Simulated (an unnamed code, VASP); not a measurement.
**Al2O3: VASP beside the unnamed code**

```
Al O
1.0
     2.38025    1.37424    4.20191
    -2.38025    1.37424    4.20191
     0.00000   -2.74848    4.20191
Al O
4 6
Direct
  0.35305 0.35305 0.35305
  0.14695 0.14695 0.14695
  0.64695 0.64695 0.64695
  0.85305 0.85305 0.85305
  0.55586 0.94414 0.25000
  0.25000 0.55586 0.94414
  0.94414 0.25000 0.55586
  0.44414 0.05586 0.75000
  0.75000 0.44414 0.05586
  0.05586 0.75000 0.44414
```

Change from the starting cell: z stretched by -3 %, ions relaxed.

Alike in both runs: functional PBE; k mesh 8 × 8 × 8; occupations fermi-dirac, width 0.02 eV; no spin polarisation.

The unnamed code relaxed the structure, and its values are those at the end. VASP's run is a single point on that final structure, the one shown.

|  | VASP | unnamed code |
| --- | --- | --- |
| version | VASP 6.6.1 | unnamed code |
| potentials or method | VASP PAW PBE potentials, release 64 (Al, O) | plane-wave PAW, scalar-relativistic |
| plane-wave cutoff (eV) | 520 | 420 |
| valence electrons in the cell | 48 | 48 |

|  | VASP | unnamed code | unnamed code less VASP |
| --- | --- | --- | --- |
| gap on the k mesh at the Fermi level (eV) | 6.32 | 6.32 | 0.000 |
| pressure (GPa) | 15.3 | 15.4 | +0.10 |
| rms of the force components (eV/Å) | 0.007 | 0.006 | -0.0011 |

The unnamed code's warnings: stress scf threshold loose.

How long it took:

- unnamed code: 8.4 s of wall time on 4 threads of an Intel Xeon Platinum 8488C (Sapphire Rapids), started by `dft run input.yaml --threads 4 --pin off --max-ram 8192MiB --backend cpu --events-out ev --progress --plain --runs-dir out`.

Each run was timed once on a host shared with other jobs, which can slow it. The unnamed code's time covers its whole relaxation, of 4 steps. The unnamed code was a development build. These times show the scale of the cost.
